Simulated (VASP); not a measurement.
Here is a VASP 6.6.1 calculation.

File INCAR:

```
PREC = Accurate
ENCUT = 500
EDIFF = 1E-6
ISMEAR = 0
SIGMA = 0.01
LREAL = False
LASPH = True
NELM = 120
ALGO = Normal
ISIF = 2
LWAVE = False
LCHARG = False
GGA = PE
NBANDS = 17
GGA_COMPAT = False
```

Contents of KPOINTS:

```
regular mesh
0
Gamma
  6 6 6
```

The input POSCAR:

```
PbSe
1.0
    0.0000000000      3.0182710394      3.0182710394
    3.0182710394      0.0000000000      3.0182710394
    3.0182710394      3.0182710394      0.0000000000
Pb Se
1 1
Direct
    0.0000000000      0.0000000000      0.0000000000
    0.5000000000      0.5000000000      0.5000000000
```

Potentials or basis: VASP PAW PBE potentials, release 64 (Pb_d, Se).

Run with:

```sh
$ cat potpaw_PBE.64/Pb_d/POTCAR potpaw_PBE.64/Se/POTCAR > POTCAR
$ mpirun -np 1 vasp_std > vasp.out
```

Q: Predict the band gap on the k mesh.

A: 0.14 eV.

Q: Predict the pressure.

A: 5.0 GPa.

Caveat: the cell stands under pressure; spin-orbit coupling is left out, which moves the levels of the heavy elements. A k mesh can miss the band edges.

Run time: the PBE single point behind this (2 atoms in its input) needed 19 s of wall time on one MPI rank of Intel Xeon (Emerald Rapids). The host was shared with other jobs, which can slow a run.
